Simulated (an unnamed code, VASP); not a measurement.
Bi2Te3 in VASP and in the unnamed code

```
Bi Te
1.0
     5.83846    0.00000    0.00000
     0.00000    5.83846    0.00000
     0.00000    0.00000    5.83846
Bi Te
2 3
Direct
  0.00000 0.00000 0.00000
  0.50000 0.50000 0.50000
  0.00000 0.50000 0.50000
  0.50000 0.00000 0.50000
  0.50000 0.50000 0.00000
```

Alike in both runs: functional PBE; k mesh 4 × 4 × 4; occupations gaussian, width 0.1 eV; no spin polarisation.

The unnamed code relaxed the structure, and its values are those at the end. VASP's run is a single point on that final structure, the one shown.

```csv
,VASP,unnamed code
version,VASP 6.6.1,unnamed code
potentials or method,"VASP PAW PBE potentials, release 64 (Bi_d, Te)","scalar-relativistic, plane waves, PAW"
plane-wave cutoff (eV),520,420
valence electrons in the cell,48,78
```

```csv
,VASP,unnamed code,unnamed code less VASP
gap on the k mesh at the Fermi level (eV),none,none,-
pressure (GPa),0.3,0.3,+0.02
```

A gap of «none» marks a metal or a gap that the smearing closes. VASP's potentials hold 48 valence electrons a cell and the unnamed code's 78, so a difference there can come from the potentials and not from the codes.

Spin-orbit coupling is off throughout.

Run times:

- unnamed code: 11 s of wall time on 1 thread of an Intel Xeon 6975P-C (Granite Rapids), started by `dft run input.yaml --threads 1 --pin off --max-ram 2048MiB --backend cpu --events-out ev --progress --plain --runs-dir out`.

Each time is that of a single run on a host shared with other jobs, which can slow it. The unnamed code's time covers its whole relaxation, of 3 steps. The unnamed code was a development build.
